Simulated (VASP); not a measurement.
# Pr (Im-3m) in VASP: further runs

Pr is run at these levels: PBE; tasks: single point, electric field gradients.

All numbers are computed with VASP 6.6.1; they aren't measurements. Logs are shortened: lines on timing, memory, paths and dates and some standing lists are left out, and cuts for length are marked.

**1. The cell of the first run**

It takes space group Im-3m (No. 229, cubic). Conventional cell: a = 4.059 Å, b = 4.059 Å, c = 4.059 Å, α = 90.00°, β = 90.00°, γ = 90.00°. Within 4.6 Å of Pr (site symmetry m-3m) lie 14 Pr at 3.51 to 4.06 Å.

This isn't the form of Pr at room conditions, which is double hcp.

**2. Single point, PBE, collinear spin, ferromagnetic start**

Contents of POSCAR:

```
Pr
1.0
   -2.0292870316      2.0292870316      2.0292870316
    2.0292870316     -2.0292870316      2.0292870316
    2.0292870316      2.0292870316     -2.0292870316
Pr
1
Direct
    0.0000000000      0.0000000000      0.0000000000
```

Contents of INCAR.step1:

```
  PREC = Accurate
  ENCUT = 520
  EDIFF = 1E-7
  ISMEAR = -1
  SIGMA = 0.03
  LREAL = F
  LASPH = T
  NELM = 150
  ALGO = Normal
  ISIF = 2
  LWAVE = F
  LCHARG = T
  ISPIN = 2
  MAGMOM = 2
  LMAXMIX = 6
  GGA = PE
  NBANDS = 16
```

Contents of KPOINTS.step1:

```
Automatic mesh
0
Gamma
  12 12 12
```

Contents of INCAR.step2:

```
  PREC = Accurate
  ENCUT = 520
  EDIFF = 1E-7
  ISMEAR = -5
  SIGMA = 0.03
  LREAL = F
  LASPH = T
  NELM = 150
  ALGO = Normal
  ISIF = 2
  LWAVE = F
  LCHARG = F
  ISPIN = 2
  MAGMOM = 2
  LORBIT = 10
  LMAXMIX = 6
  GGA = PE
  NEDOS = 2001
  ICHARG = 11
```

Contents of KPOINTS.step2:

```
Automatic mesh
0
Gamma
  18 18 18
```

Potentials or basis: VASP PAW PBE potentials, release 64 (Pr).

On the command line:

```bash
> cat potpaw_PBE.64/Pr/POTCAR > POTCAR
> cp INCAR.step1 INCAR
> cp KPOINTS.step1 KPOINTS
> mpirun -np 1 vasp_std > vasp.out
> cp INCAR.step2 INCAR
> cp KPOINTS.step2 KPOINTS
> mpirun -np 1 vasp_std > vasp.out
```

OUTCAR:

```text
PREC = Accurate
   ENCUT = 520
   EDIFF = 1E-7
   ISMEAR = -5
   LREAL = F
   LASPH = T
   NELM = 150
   ISIF = 2
   ISPIN = 2
   LORBIT = 10
   GGA = PE
   ICHARG = 11

 ion  position               nearest neighbor table
   1  0.000  0.000  0.000-

  LATTYP: Found a body centered cubic cell.
 ALAT       =     4.0585740632

  Lattice vectors:

 A1 = (  -2.0292870316,   2.0292870316,   2.0292870316)
 A2 = (   2.0292870316,  -2.0292870316,   2.0292870316)
 A3 = (   2.0292870316,   2.0292870316,  -2.0292870316)

Analysis of symmetry for initial positions (statically):
=====================================================================
 Subroutine PRICEL returns:
 Original cell was already a primitive cell.

 Routine SETGRP: Setting up the symmetry group for a
 body centered cubic supercell.

 Subroutine GETGRP returns: Found 48 space group operations
 (whereof 48 operations were pure point group operations)
 out of a pool of 48 trial point group operations.

The static configuration has the point symmetry O_h .

Analysis of symmetry for dynamics (positions and initial velocities):
=====================================================================
 Subroutine PRICEL returns:
 Original cell was already a primitive cell.

 Routine SETGRP: Setting up the symmetry group for a
 body centered cubic supercell.

 Subroutine GETGRP returns: Found 48 space group operations
 (whereof 48 operations were pure point group operations)
 out of a pool of 48 trial point group operations.

The dynamic configuration has the point symmetry O_h .

Analysis of structural, dynamic, and magnetic symmetry:
=====================================================================
 Subroutine PRICEL returns:
 Original cell was already a primitive cell.

 Routine SETGRP: Setting up the symmetry group for a
 body centered cubic supercell.

 Subroutine GETGRP returns: Found 48 space group operations
 (whereof 48 operations were pure point group operations)
 out of a pool of 48 trial point group operations.

The overall configuration has the point symmetry O_h .

 Subroutine INISYM returns: Found 48 space group operations
 (whereof 48 operations are pure point group operations),
 and found     1 'primitive' translations

----------------------------------------------------------------------------------------

                                     Primitive cell

  volume of cell :      33.4265

  direct lattice vectors                    reciprocal lattice vectors
    -2.029287032  2.029287032  2.029287032     0.000000000  0.246391956  0.246391956
     2.029287032 -2.029287032  2.029287032     0.246391956  0.000000000  0.246391956
     2.029287032  2.029287032 -2.029287032     0.246391956  0.246391956  0.000000000

  length of vectors
     3.514828242  3.514828242  3.514828242     0.348450845  0.348450845  0.348450845

  position of ions in fractional coordinates (direct lattice)
     0.000000000  0.000000000  0.000000000

  ion indices of the primitive-cell ions
   primitive index   ion index
                 1           1

----------------------------------------------------------------------------------------

 KPOINTS: Automatic mesh

Automatic generation of k-mesh.
 Grid dimensions read from file:
 generate k-points for:   18   18   18

 Generating k-lattice:

  Cartesian coordinates                     Fractional coordinates (reciprocal lattice)
     0.000000000  0.013688442  0.013688442     0.055555556  0.000000000  0.000000000
     0.013688442  0.000000000  0.013688442     0.000000000  0.055555556  0.000000000
     0.013688442  0.013688442  0.000000000     0.000000000  0.000000000  0.055555556

  Length of vectors
     0.019358380  0.019358380  0.019358380

  Shift w.r.t. Gamma in fractional coordinates (k-lattice)
     0.000000000  0.000000000  0.000000000

 TETIRR: Found   6794 inequivalent tetrahedra from    34992

 Subroutine IBZKPT returns following result:
 ===========================================

 Found    195 irreducible k-points:

 Following reciprocal coordinates:
            Coordinates               Weight
  0.000000  0.000000  0.000000      1.000000
  0.055556  0.000000  0.000000     12.000000
  0.111111  0.000000  0.000000     12.000000
  0.166667  0.000000  0.000000     12.000000
  0.222222  0.000000  0.000000     12.000000
  0.277778  0.000000  0.000000     12.000000
[... 16 lines left out ...]
  0.333333  0.111111  0.000000     48.000000
  0.388889  0.111111  0.000000     48.000000
 [... further k-points ...]
   k-points           NKPTS =    195   k-points in BZ     NKDIM =    195   number of bands    NBANDS=     11
   number of dos      NEDOS =   2001   number of ions     NIONS =      1
   total plane-waves  NPLWV =  21952
   dimension x,y,z NGX =    28 NGY =   28 NGZ =   28
   dimension x,y,z NGXF=    56 NGYF=   56 NGZF=   56
   ions per type =               1
   NGX,Y,Z   is equivalent  to a cutoff of  13.24, 13.24, 13.24 a.u.
   NGXF,Y,Z  is equivalent  to a cutoff of  26.49, 26.49, 26.49 a.u.
 SYSTEM =  unknown system
   PREC   = accura    normal or accurate (medium, high low for compatibility)
   ISTART =      0    job   : 0-new  1-cont  2-samecut
   ICHARG =     11    charge: 1-file 2-atom 10-const
   ISPIN  =      2    spin polarized calculation?
   LNONCOLLINEAR =      F non collinear calculations
   LSORBIT =      F    spin-orbit coupling
   LASPH  =      T    aspherical Exc in radial PAW
   ENCUT  =  520.0 eV  38.22 Ry    6.18 a.u.   6.54  6.54  6.54*2*pi/ulx,y,z
   NELM   =    150;   NELMIN=  2; NELMDL=  0     # of ELM steps
   EDIFF  = 0.1E-06   stopping-criterion for ELM
   LREAL  =      F    real-space projection
   EDIFFG = 0.1E-05   stopping-criterion for IOM
   NSW    =      0    number of steps for IOM
   IBRION =     -1    ionic relax: 0-MD 1-quasi-New 2-CG
   NFREE  =      0    steps in history (QN), initial steepest desc. (CG)
   ISIF   =      2    stress and relaxation
   ISYM   =      2    0-nonsym 1-usesym 2-fastsym
   POTIM  = 0.5000    time-step for ionic-motion
   TEBEG  =    0.0;   TEEND  =   0.0 temperature during run
   PSTRESS=    0.0 pullay stress
   NELECT =      13.0000    total number of electrons
   NUPDOWN=      -1.0000    fix difference up-down
   EMIN   =  10.00;   EMAX   =-10.00  energy-range for DOS
   EFERMI =   0.00;   METHOD = LEGACY
   ISMEAR =    -5;   SIGMA  =   0.03  broadening in eV -4-tet -1-fermi 0-gaus
   EFERMI_NEDOS =   21; number of points for ismear=-14 and -15
   IALGO  =     38    algorithm
   IMIX   =      4    mixing-type and parameters
     AMIX     =   0.40;   BMIX     =  1.00
     AMIX_MAG =   1.60;   BMIX_MAG =  1.00
  volume/ion in A,a.u.               =      33.43       225.57
  Fermi-wavevector in a.u.,A,eV,Ry     =   1.194976  2.258177 19.428675  1.427967
  Thomas-Fermi vector in A             =   2.330953
   LORBIT       =     10    0 simple, 1 ext, 2 COOP (PROOUT), +10 PAW based schemes
   GGA     = PE    functional components
   LHFCALC =     F    Hartree Fock is set to
   AEXX    =    0.0000 exact exchange contribution
   IVDW    =     0    specifies the selected vdW correction
   LEPSILON=     F    determine dielectric tensor
   LRPA    =     F    only Hartree local field effects (RPA)
 spin polarized calculation
 Fermi weights with tetrahedron method with Bloechl corrections
  energy-cutoff  :      520.00
  volume of cell :       33.43
 maximum number of plane-waves:       935
 NGX is ok and might be reduce to    28

 number of electron      12.9999994 magnetization       2.7929543

 Free energy of the ion-electron system (eV)
  ---------------------------------------------------
  ext. energy  EPLUGINS =         0.00000000
  ---------------------------------------------------
  free energy    TOTEN  =        -5.48837016 eV

  energy without entropy =       -5.48837016  energy(sigma->0) =       -5.48837016

 E-fermi :   6.3309     XC(G=0): -10.0728

 val. band max:        6.3335234029   @ k =  -0.3889  -0.3889   0.0556
 cond. band min:       6.3059774839   @ k =  -0.4444  -0.4444   0.0556
 fundamental gap:     -0.0275459190
 Fermi energy:         6.3309080759

 spin component 1

 k-point     1 :       0.0000    0.0000    0.0000
  band No.  band energies     occupation
      1     -29.7403      1.00000
      2     -11.0358      1.00000
      3     -11.0358      1.00000
      4     -11.0358      1.00000
      5       2.4784      1.00000
      6       5.8807      1.00000
      7       5.8807      1.00000
      8       5.8808      1.00000
      9       7.0080      0.00000
     10       7.0080      0.00000
     11       7.0080      0.00000
[... 309 lines left out ...]
 k-point    24 :       0.3889    0.1111    0.0000
  band No.  band energies     occupation
      1     -29.5389      1.00000
      2     -12.3541      1.00000
      3     -11.5176      1.00000
      4     -11.1156      1.00000
      5       4.4887      1.00000
      6       5.8928      1.00000
      7       6.1263      1.00000
      8       6.1853      1.00000
      9       6.3458      0.22662
     10       6.7569      0.00000
     11       6.8443      0.00000

 [... further k-points ...]

 spin component 2

 k-point     1 :       0.0000    0.0000    0.0000
  band No.  band energies     occupation
      1     -28.6370      1.00000
      2     -10.1367      1.00000
      3     -10.1367      1.00000
      4     -10.1367      1.00000
      5       3.1763      1.00000
      6       8.0072      0.00000
      7       8.0072      0.00000
      8       8.0072      0.00000
      9       8.1007      0.00000
     10       8.1007      0.00000
     11       8.1009      0.00000
[... 309 lines left out ...]
 k-point    24 :       0.3889    0.1111    0.0000
  band No.  band energies     occupation
      1     -28.4250      1.00000
      2     -11.5007      1.00000
      3     -10.6329      1.00000
      4     -10.2241      1.00000
      5       5.1548      1.00000
      6       6.7792      0.00000
      7       7.6787      0.00000
      8       7.7597      0.00000
      9       7.8186      0.00000
     10       8.1765      0.00000
     11       8.3315      0.00000

 [... further k-points ...]
[... 5 lines left out ...]
  --------------------------------------------------------------------------------------
  -------------------------------------------------------------------------------------
  Total        0.1667437      0.1667437      0.1667437      0.0000000      0.0000000     -0.0000000
  in kB        7.9922578      7.9922578      7.9922578      0.0000000      0.0000000     -0.0000000
  external PRESSURE =       7.9922578 kB  Pullay stress =       0.0000000 kB

 VOLUME and BASIS-vectors are now :
 -----------------------------------------------------------------------------
  energy-cutoff  :      520.00
  volume of cell :       33.43
      direct lattice vectors                 reciprocal lattice vectors
    -2.029287032  2.029287032  2.029287032     0.000000000  0.246391956  0.246391956
     2.029287032 -2.029287032  2.029287032     0.246391956  0.000000000  0.246391956
     2.029287032  2.029287032 -2.029287032     0.246391956  0.246391956  0.000000000

 POSITION                                       TOTAL-FORCE (eV/Angst)
 -----------------------------------------------------------------------------------
      0.00000      0.00000      0.00000         0.000000     -0.000000      0.000000
 -----------------------------------------------------------------------------------
    total drift:                                0.000000      0.000000     -0.000000

  FREE ENERGIE OF THE ION-ELECTRON SYSTEM (eV)
  ---------------------------------------------------
  free  energy   TOTEN  =        -5.4883701557 eV

  energy  without entropy=       -5.4883701557  energy(sigma->0) =       -5.48837016

 total charge

# of ion       s       p       d       f       tot
--------------------------------------------------
    1        2.000   5.277   0.593   2.170  10.040

 magnetization (x)

# of ion       s       p       d       f       tot
--------------------------------------------------
    1       -0.011  -0.022   0.154   2.120   2.241
```

Wall time 7.1 min (1 thread of AMD EPYC 7R43 (Zen 3), shared host); peak memory 0.24 GiB.

Results:

```
Net moment                                            : 2.79 μB per cell
Site moments                                          : Pr +2.24 μB
Valence electrons inside the program's atomic spheres : Pr 10.04
```

Caveat: the magnetic or orbital state may not be the lowest; spin-orbit coupling is left out, which moves the levels of the heavy elements; semilocal functionals describe open f shells poorly, which spoils levels, moments and volumes; tetrahedron occupations give inexact forces and stress in metals.

**3. Electric field gradients, PBE, collinear spin, ferromagnetic start (31.44 Å³/atom)**

This run uses another cell than the first one, of 31.44 Å³/atom.

Contents of INCAR:

```
SYSTEM = Pr
ALGO = Normal
EDIFF = 1E-8
ENCUT = 520
GGA = PE
ISIF = 2
ISMEAR = -1
ISPIN = 2
LASPH = .TRUE.
LCHARG = .FALSE.
LEFG = .TRUE.
LMAXMIX = 6
LORBIT = 11
LREAL = .FALSE.
LWAVE = .FALSE.
MAGMOM = 2
NBANDS = 16
NELM = 150
PREC = Accurate
SIGMA = 0.03
```

Contents of KPOINTS:

```
k-points
0
G
  12 12 12
  0 0 0
```

Contents of POSCAR:

```
Pr
1.0
   -1.9882137820      1.9882137820      1.9882137820
    1.9882137820     -1.9882137820      1.9882137820
    1.9882137820      1.9882137820     -1.9882137820
Pr
1
Direct
    0.0000000000      0.0000000000      0.0000000000
```

Potentials or basis: VASP PAW PBE potentials, release 64 (Pr).

On the command line:

```bash
> cat potpaw_PBE.64/Pr/POTCAR > POTCAR
> mpirun -np 1 vasp_std > vasp.out
```

OUTCAR:

```text
SYSTEM = Pr
   EDIFF = 1E-8
   ENCUT = 520
   GGA = PE
   ISIF = 2
   ISMEAR = -1
   ISPIN = 2
   LASPH = .TRUE.
   LORBIT = 11
   LREAL = .FALSE.
   NELM = 150
   PREC = Accurate

 ion  position               nearest neighbor table
   1  0.000  0.000  0.000-

  LATTYP: Found a body centered cubic cell.
 ALAT       =     3.9764275640

  Lattice vectors:

 A1 = (  -1.9882137820,   1.9882137820,   1.9882137820)
 A2 = (   1.9882137820,  -1.9882137820,   1.9882137820)
 A3 = (   1.9882137820,   1.9882137820,  -1.9882137820)

Analysis of symmetry for initial positions (statically):
=====================================================================
 Subroutine PRICEL returns:
 Original cell was already a primitive cell.

 Routine SETGRP: Setting up the symmetry group for a
 body centered cubic supercell.

 Subroutine GETGRP returns: Found 48 space group operations
 (whereof 48 operations were pure point group operations)
 out of a pool of 48 trial point group operations.

[... 1119 lines left out ...]

 POSITION                                       TOTAL-FORCE (eV/Angst)
 -----------------------------------------------------------------------------------
      0.00000      0.00000      0.00000         0.000000     -0.000000      0.000000
 -----------------------------------------------------------------------------------
    total drift:                                0.000000     -0.000000     -0.000000

  FREE ENERGIE OF THE ION-ELECTRON SYSTEM (eV)
  ---------------------------------------------------
  free  energy   TOTEN  =        -5.3824390611 eV

  energy  without entropy=       -5.3587211326  energy(sigma->0) =       -5.37058010

 Electric field gradients (V/A^2)
---------------------------------------------------------------------
 ion       V_xx      V_yy      V_zz      V_xy      V_xz      V_yz
---------------------------------------------------------------------
   1      -0.000     0.000    -0.000    -0.000    -0.000    -0.000
---------------------------------------------------------------------

 Electric field gradients after diagonalization (V/A^2)
 (convention: |V_zz| > |V_xx| > |V_yy|)
----------------------------------------------------------------------
 ion       V_xx      V_yy      V_zz     asymmetry (V_yy - V_xx)/ V_zz
----------------------------------------------------------------------
   1       0.000     0.000    -0.000       0.000
----------------------------------------------------------------------

           NMR quadrupolar parameters

 Cq : quadrupolar parameter    Cq=e*Q*V_zz/h
 eta: asymmetry parameters     (V_yy - V_xx)/ V_zz
 Q  : nuclear electric quadrupole moment in mb (millibarn)
----------------------------------------------------------------------
 ion       Cq(MHz)       eta       Q (mb)
----------------------------------------------------------------------
   1      -0.000       0.000       1.000
----------------------------------------------------------------------

 total charge

# of ion       s       p       d       f       tot
--------------------------------------------------
    1        1.997   5.260   0.653   2.138  10.048

 magnetization (x)

# of ion       s       p       d       f       tot
--------------------------------------------------
    1       -0.008  -0.017   0.222   2.075   2.273
```

OSZICAR:

```text
N       E                     dE             d eps       ncg     rms          rms(c)
DAV:   1     0.893371562125E+02    0.89337E+02   -0.49266E+03  5080   0.162E+03
DAV:   2     0.936206981861E+00   -0.88401E+02   -0.78681E+02  6696   0.223E+02
[... 32 lines left out ...]
DAV:  35    -0.538243938369E+01   -0.89281E-06   -0.79033E-09  2808   0.143E-03    0.516E-04
DAV:  36    -0.538243939438E+01   -0.10683E-07   -0.25313E-09  2480   0.882E-04    0.285E-04
DAV:  37    -0.538243928021E+01    0.11417E-06   -0.11541E-09  2416   0.590E-04    0.104E-04
DAV:  38    -0.538243915856E+01    0.12165E-06   -0.51393E-10  2336   0.461E-04    0.990E-05
DAV:  39    -0.538243905231E+01    0.10625E-06   -0.24867E-10  2328   0.361E-04    0.312E-05
DAV:  40    -0.538243906113E+01   -0.88162E-08   -0.12919E-10  2328   0.234E-04
   1 F= -.53824391E+01 E0= -.53705801E+01  d E =-.237179E-01  mag=     2.9501
```

stdout:

```text
POSCAR found type information on POSCAR Pr
 POSCAR found :  1 types and       1 ions
 scaLAPACK will be used
 LDA part: xc-table for (Slater+PW92), standard interpolation
 POSCAR, INCAR and KPOINTS ok, starting setup
 FFT: planning ... GRIDC
 FFT: planning ... GRID_SOFT
 FFT: planning ... GRID
 WAVECAR not read
 entering main loop
ion   1
```

Wall time 4.2 min (1 thread of AMD EPYC 7R43 (Zen 3), shared host); peak memory 0.21 GiB.

Results:

| Property | Result |
| --- | --- |
| Free energy | -5.3824 eV |
| Pressure | -1.6 GPa |
| Net moment | 2.95 μB per cell |
| Site moments | Pr +2.27 μB |
| Largest electric field gradient by atom | zero within the noise of the run |
| Valence electrons inside the program's atomic spheres | Pr 10.05 |

Levels at points of the mesh, in eV from the Fermi level:
Spin up:
```
           k point  band 4  band 5  band 6  band 7  band 8  band 9  band 10  band 11  band 12  band 13
(0.00, 0.00, 0.00)  -17.22   -3.79   -0.23   -0.23   -0.23    0.35     0.35     0.35     0.43     1.53
(0.50, 0.00, 0.00)  -17.24   -2.23   -0.40   -0.20   -0.05    0.00     0.22     0.28     0.31     0.39
(0.50, 0.50, 0.50)  -18.33   -2.29   -2.29   -0.20    0.07    0.07     0.07     0.37     0.37     0.37
```
Spin down:
```
           k point  band 1  band 2  band 3  band 4  band 5  band 6  band 7  band 8  band 9  band 10
(0.00, 0.00, 0.00)  -34.92  -16.24  -16.24  -16.24   -2.89    1.32    1.32    1.32    1.81     1.81
(0.50, 0.00, 0.00)  -34.66  -17.93  -16.76  -16.27   -1.40    0.51    1.29    1.38    1.62     1.84
(0.50, 0.50, 0.50)  -34.48  -17.36  -17.36  -17.36   -1.61   -1.61    1.47    1.47    1.47     1.60
```

Caveat: the magnetic or orbital state may not be the lowest; spin-orbit coupling is left out, which moves the levels of the heavy elements; semilocal functionals describe open f shells poorly, which spoils levels, moments and volumes. The state reached can hang on the start; a lower one may exist.
